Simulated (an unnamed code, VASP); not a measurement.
BaTe: VASP beside the unnamed code

INCAR

```
SYSTEM = BaTe
PREC     = Accurate       ! precision mode
ENCUT    = 520            ! plane-wave cutoff, eV
EDIFF    = 1E-7           ! SCF threshold, eV
ISMEAR   = 0              ! smearing method
SIGMA    = 0.05           ! smearing width, eV
LREAL    = .FALSE.        ! projectors in reciprocal space
LASPH    = .TRUE.         ! aspherical terms in the spheres
NELM     = 80             ! most SCF steps
ALGO     = Normal         ! electronic algorithm
ISIF     = 2              ! what is computed and relaxed
LWAVE    = .FALSE.        ! write WAVECAR
LCHARG   = .TRUE.         ! write CHGCAR
GGA      = PS             ! functional
LELF     = .TRUE.         ! ELF
LVHAR    = .TRUE.       
NBANDS   = 15             ! bands
```

File KPOINTS:

```
regular mesh
0
G
  6 6 6
  0 0 0
```

File POSCAR:

```
BaTe
1.0
    3.9214687200      0.0000000000      0.0000000000
    0.0000000000      3.9214687200      0.0000000000
    0.0000000000      0.0000000000      4.4329646400
Ba Te
1 1
Direct
    0.0000000000      0.0000000000      0.0000000000
    0.5000000000      0.5000000000      0.5000000000
```

Input for the unnamed code:

```yaml
crystal:
  lattice:
    - [3.92146872, 0.0, 0.0]
    - [0.0, 3.92146872, 0.0]
    - [0.0, 0.0, 4.43296464]
  atoms:
    - { symbol: Ba, position: [0.0, 0.0, 0.0] }
    - { symbol: Te, position: [0.5, 0.5, 0.5] }
basis:
  ecutwfc: 420
kpoints:
  mp_grid: { grid: [6, 6, 6] }
hamiltonian:
  xc: pbesol
scf:
  occupations: { method: gaussian, width: 0.05 }
output:
  forces: true
  stress: true
  eigenvalues: true
```

Change from the starting cell: strain -0.080 along x and y, +0.040 along z, atoms carried along.

Alike in both runs: task single point; functional PBEsol; k mesh 6 × 6 × 6; occupations gaussian, width 0.05 eV; no spin polarisation.

```csv
,VASP,unnamed code
version,VASP 6.6.1,unnamed code
potentials or method,"VASP PAW PBE potentials, release 64 (Ba_sv, Te)","scalar-relativistic, plane waves, PAW"
plane-wave cutoff (eV),520,420
valence electrons in the cell,16,26
```

The unnamed code gave:

```
gap on the k mesh at the Fermi level (eV)                     : none
pressure (GPa)                                                : 2.1
traceless stress, the component that is largest in VASP (GPa) : -6.22
```

**Question.** Estimate VASP's values.

**Answer.** gap on the k mesh at the Fermi level (eV): none; pressure (GPa): 2.9; traceless stress, the component that is largest in VASP (GPa): -6.13.

VASP's potentials were made for PBE, not for PBEsol. A gap of «none» marks a metal or a gap that the smearing closes. The functional is the same, so the differences come from potentials, cutoffs and numerics. VASP's potentials hold 16 valence electrons a cell and the unnamed code's 26, so a difference there can come from the potentials and not from the codes.

Spin-orbit coupling is off throughout.
